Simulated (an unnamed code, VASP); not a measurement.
**One calculation of Al3C, two programs**

```xyz
4
Lattice="2.8568 0.0000 0.0000 -1.4284 2.4740 0.0000 0.0000 0.0000 21.6014" Properties=species:S:1:pos:R:3 pbc="T T T"
Al    1.4284    0.8247    4.0000
Al    0.0000    1.6494    6.3007
Al    0.0000    0.0000    8.6014
C     1.4284   -0.8247   11.1314
```

Alike in both runs: task single point; functional PBE; k mesh 9 × 9 × 1; occupations gaussian, width 0.1 eV; collinear spin.

|  | VASP | unnamed code |
| --- | --- | --- |
| version | VASP 6.6.1 | unnamed code |
| potentials or method | VASP PAW PBE potentials, release 64 (Al, C) | scalar-relativistic, plane waves, PAW |
| plane-wave cutoff (eV) | 520 | 420 |
| valence electrons in the cell | 13 | 13 |

VASP gave:

- gap on the k mesh at the Fermi level (eV): none
- rms of the force components (eV/Å): 0.579
- net moment per atom (μB): 0.18
- size of the moment on the site where the two differ most (μB): 0.34
- work function, face that differs most (eV): 6.26

**Question.** What did the unnamed code give for the same quantities?

**Answer.** gap on the k mesh at the Fermi level (eV): none; rms of the force components (eV/Å): 0.581; net moment per atom (μB): 0.18; size of the moment on the site where the two differ most (μB): 0.56; work function, face that differs most (eV): 6.26.

Site moments also hang on the region over which each program counts them. Atom by atom the forces differ by 0.002 eV/Å (rms over components). A gap of «none» marks a metal or a gap that the smearing closes.

Run times:

|  | VASP | unnamed code |
| --- | --- | --- |
| wall time | not given | 11 s |
| run on | 1 core | 1 thread |
| processor | Intel Xeon 8259CL | Arm Neoverse V2 |
| launch command | `mpirun -np 1 vasp_std > vasp.out` | `dft run input.yaml --threads 1 --pin off --max-ram 3072MiB --backend cpu --events-out ev --progress --plain --runs-dir out` |

Each time is that of a single run on a host shared with other jobs, which can slow it. A time includes anything else that the run computed. The unnamed code was a development build. These times show the scale of the cost.
